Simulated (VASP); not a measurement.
A run of VASP 6.6.1 is set up as follows.

INCAR

```
SYSTEM = CS2
ALGO = Normal ; EDIFF = 1E-6
ENCUT = 1300 ; GGA = PE
GGA_COMPAT = .FALSE. ; ISIF = 2
ISMEAR = -1 ; LASPH = .TRUE.
LCHARG = .FALSE. ; LREAL = .FALSE.
LWAVE = .FALSE. ; NBANDS = 25
NELM = 120 ; PREC = Accurate
SIGMA = 0.05
```

KPOINTS

```
k-points
0
G
  6 6 3
  0 0 0
```

File POSCAR:

```
CS2
1.0
    3.6457880000     -2.9943140000      0.0000000000
    3.6457880000      2.9943140000      0.0000000000
    0.0000000000      0.0000000000      9.8512570000
S C
4 2
Direct
    0.1815210000      0.8184790000      0.8868670000
    0.3184790000      0.6815210000      0.3868670000
    0.6815210000      0.3184790000      0.6131330000
    0.8184790000      0.1815210000      0.1131330000
    0.5000000000      0.5000000000      0.5000000000
    0.0000000000      0.0000000000      0.0000000000
```

Potentials or basis: VASP PAW PBE potentials, release 64 (S, C_h).

Run with:

```console
$ cat potpaw_PBE.64/S/POTCAR potpaw_PBE.64/C_h/POTCAR > POTCAR
$ mpirun -np 1 vasp_std > vasp.out
```

(1) Predict the pressure.

(2) Estimate the band gap on the k mesh.

(3) Predict the largest force.

Results:

(1) 0.0 GPa.

(2) 3.43 eV.

(3) 0.022 eV/Å.

Caveat: this functional lacks dispersion, which holds the molecules together, so the pressure and a relaxed volume are unreliable.

Time and hardware: the PBE single point behind this (6 atoms in its input) took 11 min on one MPI rank of Intel Xeon Platinum 8259CL (Skylake/Cascade Lake). The host was shared with other jobs.
